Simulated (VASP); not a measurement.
Set up this calculation in VASP 6.6.1, as the native input.

- Task: single point
- Functional: PBE
- Potentials or basis: VASP PAW PBE potentials, release 64 (Fr_sv, Cl)
- Cutoff: 500 eV
- k mesh: 6 × 6 × 6
- Occupations: gaussian, width 0.05 eV
- Spin: no spin polarisation
- Dipole correction: no
- Further INCAR settings: ALGO = Normal; EDIFF = 1e-06; NBANDS = 15

The structure of FrCl lies in POSCAR:

```
FrCl
1.0
    0.0000000000      3.5900092967      3.5900092967
    3.5900092967      0.0000000000      3.5900092967
    3.5900092967      3.5900092967      0.0000000000
Fr Cl
1 1
Direct
    0.5000000000      0.5000000000      0.5000000000
    0.0000000000      0.0000000000      0.0000000000
```

The input as run:

INCAR

```
PREC = Accurate
ENCUT = 500
EDIFF = 1E-6
ISMEAR = 0
SIGMA = 0.05
LREAL = False
LASPH = True
NELM = 120
ALGO = Normal
ISIF = 2
LWAVE = False
LCHARG = False
GGA = PE
NBANDS = 15
GGA_COMPAT = False
```

KPOINTS

```
Automatic mesh
0
Gamma
  6 6 6
```

Potentials or basis: VASP PAW PBE potentials, release 64 (Fr_sv, Cl).

Run with:

```console
$ cat potpaw_PBE.64/Fr_sv/POTCAR potpaw_PBE.64/Cl/POTCAR > POTCAR
$ mpirun -np 1 vasp_std > vasp.out
```

It gave:

The pressure is 0.2 GPa and the band gap on the k mesh is 4.25 eV (least direct gap 4.40 eV).

Caveat: spin-orbit coupling is left out, which moves the levels of the heavy elements.

It took 46 s on 1 thread of Intel Xeon 8259CL, with other jobs on the host, peak memory 0.26 GiB.
